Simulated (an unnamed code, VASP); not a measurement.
## One calculation of Ta6F, two programs

INCAR

```
  PREC = Accurate
  ENCUT = 520
  EDIFF = 1E-6
  ISMEAR = 0
  SIGMA = 0.1
  LREAL = F
  LASPH = T
  NELM = 150
  ALGO = Normal
  ISIF = 2
  LWAVE = F
  LCHARG = T
  ISPIN = 2
  MAGMOM = 0 0 0 0 0 0 1
  LORBIT = 11
  LMAXMIX = 4
  LDIPOL = T
  IDIPOL = 3
  DIPOL = 0.5 0.5 0.323
  LELF = T
  LVHAR = T
  LVACPOTAV = T
  NBANDS = 50
```

The input KPOINTS:

```
regular mesh
0
Gamma
  6 6 1
```

The input POSCAR:

```
Ta6F
1.0
    4.6002247516      0.0000000000      0.0000000000
   -2.3001123758      3.9839114980      0.0000000000
    0.0000000000      0.0000000000     21.4017722141
Ta F
6 1
Direct
    0.6666666667      0.3333333333      0.1869004099
    0.3333333333      0.6666666667      0.2307760729
    0.0000000000      0.0000000000      0.2746517360
    0.6666666667      0.3333333333      0.3157775353
    0.3333333333      0.6666666667      0.3543568624
    0.0000000000      0.0000000000      0.3925736677
    0.0000000000      0.0000000000      0.5061156668
```

Input for the unnamed code:

```yaml
crystal:
  lattice:
    - [4.6002247516, 0.0, 0.0]
    - [-2.3001123758, 3.983911498, 0.0]
    - [0.0, 0.0, 21.4017722141]
  atoms:
    - { symbol: Ta, position: [0.6666666667, 0.3333333333, 0.1869004099] }
    - { symbol: Ta, position: [0.3333333333, 0.6666666667, 0.2307760729] }
    - { symbol: Ta, position: [0.0, 0.0, 0.274651736] }
    - { symbol: Ta, position: [0.6666666667, 0.3333333333, 0.3157775353] }
    - { symbol: Ta, position: [0.3333333333, 0.6666666667, 0.3543568624] }
    - { symbol: Ta, position: [0.0, 0.0, 0.3925736677] }
    - { symbol: F, position: [0.0, 0.0, 0.5061156668], spin: 1.0 }
basis:
  ecutwfc: 420
kpoints:
  mp_grid: { grid: [6, 6, 1] }
hamiltonian:
  xc: lda
  pseudopotentials: { kind: paw, paw: { folder: soft_1 } }
scf:
  occupations: { method: gaussian, width: 0.1 }
output:
  forces: true
  eigenvalues: true
  populations: true
  write_density: true
  write_potential: true
  elf: true
  volumetric_format: npy
magnetization:
  spin_polarized: true
efield:
  axis: 3
  dipole_correction: true
  ramp_width: 0.04
```

Alike in both runs: task single point; functional LDA; k mesh 6 × 6 × 1; occupations gaussian, width 0.1 eV; collinear spin.

|  | VASP | unnamed code |
| --- | --- | --- |
| version | VASP 6.6.1 | unnamed code |
| potentials or method | VASP PAW LDA potentials, release 64 (Ta_pv, F), cutoff 520 eV | scalar-relativistic, plane waves, PAW |
| valence electrons in the cell | 73 | 85 |

```tsv
	VASP	unnamed code	unnamed code less VASP
gap on the k mesh at the Fermi level (eV)	none	none	-
rms of the force components (eV/Å)	1.752	1.751	-0.0008
net moment per atom (μB)	0.00	0.00	0.000
work function, face that differs most (eV)	9.55	9.54	-0.009
```

LDA's correlation is that of Perdew and Zunger in VASP and of Perdew and Wang (1992) in the unnamed code. Atom by atom the forces differ by 0.024 eV/Å (rms over components). A gap of «none» marks a metal or a gap that the smearing closes. VASP's potentials hold 73 valence electrons a cell and the unnamed code's 85, so a difference there can come from the potentials and not from the codes. The unnamed code's warnings: seeded moment not kept, xc potential rough in thin density.

Spin-orbit coupling is off throughout.

Time and hardware:

|  | unnamed code | VASP |
| --- | --- | --- |
| wall time | 48 s | not given |
| run on | 2 threads | 1 core |
| processor | Arm Neoverse N1 | Intel Xeon Platinum 8259CL (Skylake/Cascade Lake) |
| launch command | `dft run input.yaml --threads 2 --pin off --max-ram 6144MiB --backend cpu --events-out ev --progress --plain --runs-dir out` | `mpirun -np 1 vasp_std > vasp.out` |

Each time is that of a single run on a host shared with other jobs, which can slow it. A time includes anything else that the run computed. The unnamed code was a development build. These times show the scale of the cost.
